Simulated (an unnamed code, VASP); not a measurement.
**HfB2W3 in VASP and in the unnamed code**

```
Hf B W
1.0
     5.38799    0.00000    0.00000
    -2.69399    4.66614    0.00000
     0.00000    0.00000    3.38520
Hf B W
1 2 3
Cartesian
  0.0000 0.0000 0.0000
  0.0000 3.1108 0.0000
  2.6940 1.5554 0.0000
  2.6940 0.0000 1.6926
  1.3470 2.3331 1.6926
  -1.3470 2.3331 1.6926
```

Change from the starting cell: species swapped into the NdB2Rh3 type (P6/mmm, No. 191).

Alike in both runs: functional PBE; k mesh 6 × 6 × 6; occupations gaussian, width 0.1 eV; no spin polarisation.

The unnamed code relaxed the structure, and its values are those at the end. VASP's run is a single point on that final structure, the one shown.

|  | VASP | unnamed code |
| --- | --- | --- |
| version | VASP 6.6.1 | unnamed code |
| potentials or method | VASP PAW PBE potentials, release 64 (Hf_pv, B, W_sv) | scalar-relativistic, plane waves, PAW |
| plane-wave cutoff (eV) | 520 | 420 |
| valence electrons in the cell | 58 | 74 |

|  | VASP | unnamed code | unnamed code less VASP |
| --- | --- | --- | --- |
| gap on the k mesh at the Fermi level (eV) | none | none | - |
| pressure (GPa) | 0.0 | 0.0 | 0.00 |

A gap of «none» marks a metal or a gap that the smearing closes. VASP's potentials hold 58 valence electrons a cell and the unnamed code's 74, so a difference there can come from the potentials and not from the codes.

Spin-orbit coupling is off throughout.

How long it took:

- unnamed code: 47 s of wall time on 1 thread of an Intel Xeon at 2.7 GHz, started by `dft run input.yaml --threads 1 --pin off --max-ram 2560MiB --backend cpu --events-out ev --progress --plain --runs-dir out`.

Each time is that of a single run on a host shared with other jobs, which can slow it. The unnamed code's time covers its whole relaxation, of 6 steps. The unnamed code was a development build. These times show the scale of the cost.
